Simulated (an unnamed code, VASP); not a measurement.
## One calculation of WS2, two programs

File INCAR:

```
PREC = Accurate ; ENCUT = 520
EDIFF = 1E-7 ; ISMEAR = 0
SIGMA = 0.05 ; LREAL = F
LASPH = T ; NELM = 100
ALGO = Normal ; ISIF = 2
LWAVE = F ; LCHARG = F
LDIPOL = T ; IDIPOL = 3
DIPOL = 0.5 0.5 0.391 ; GGA = PE
IVDW = 12 ; NBANDS = 35
```

The input KPOINTS:

```
Automatic mesh
0
Gamma
  9 9 1
```

Contents of POSCAR:

```
WS2
1.0
    3.1595457497      0.0000000000      0.0000000000
   -1.5797728749      2.7362468836      0.0000000000
    0.0000000000      0.0000000000     23.8042575719
S W
4 2
Direct
    0.3333333333      0.6666666667      0.1890418126
    0.3333333333      0.6666666667      0.3214605103
    0.6666666667      1.3333333333      0.4596710800
    0.6666666667      1.3333333333      0.5920897776
    0.6666666667      0.3333333333      0.2552511581
    1.0000000000      1.0000000000      0.5258804254
```

Input for the unnamed code:

```yaml
crystal:
  lattice:
    - [3.1595457497, 0.0, 0.0]
    - [-1.5797728749, 2.7362468836, 0.0]
    - [0.0, 0.0, 23.8042575719]
  atoms:
    - { symbol: S, position: [0.3333333333, 0.6666666667, 0.1890418126] }
    - { symbol: W, position: [0.6666666667, 0.3333333333, 0.2552511581] }
    - { symbol: S, position: [0.3333333333, 0.6666666667, 0.3214605103] }
    - { symbol: S, position: [0.6666666667, 1.3333333333, 0.45967108] }
    - { symbol: W, position: [1.0, 1.0, 0.5258804254] }
    - { symbol: S, position: [0.6666666667, 1.3333333333, 0.5920897776] }
basis:
  ecutwfc: 420
kpoints:
  mp_grid: { grid: [9, 9, 1] }
hamiltonian:
  xc: pbe
  pseudopotentials: { kind: paw, paw: { folder: soft_1 } }
  dispersion: d3bj
scf:
  occupations: { method: gaussian, width: 0.05 }
output:
  forces: true
  eigenvalues: true
efield:
  axis: 3
  dipole_correction: true
  ramp_width: 0.04
```

Alike in both runs: task single point; functional PBE; dispersion D3(BJ); k mesh 9 × 9 × 1; occupations gaussian, width 0.05 eV; no spin polarisation.

|  | VASP | unnamed code |
| --- | --- | --- |
| version | VASP 6.6.1 | unnamed code |
| potentials or method | VASP PAW PBE potentials, release 64 (S, W_sv) | scalar-relativistic, plane waves, PAW |
| plane-wave cutoff (eV) | 520 | 420 |
| valence electrons in the cell | 52 | 52 |

```tsv
	VASP	unnamed code	unnamed code less VASP
gap on the k mesh at the Fermi level (eV)	1.68	1.67	-0.015
least direct gap on the mesh (eV)	1.89	1.89	-0.003
rms of the force components (eV/Å)	0.024	0.024	-0.0002
```

Spin-orbit coupling is off throughout.

Run times:

|  | unnamed code | VASP |
| --- | --- | --- |
| wall time | 12 s | not given |
| run on | 1 thread | 1 core |
| processor | Arm Neoverse V1 | AMD EPYC 9R45 (Zen 5) |
| launch command | `dft run input.yaml --threads 1 --pin off --max-ram 3072MiB --backend cpu --events-out ev --progress --plain --runs-dir out` | `mpirun -np 1 vasp_std > vasp.out` |

Each run was timed once on a shared host, so it is rough. A time includes anything else that the run computed. The unnamed code was a development build. These times show the scale of the cost.
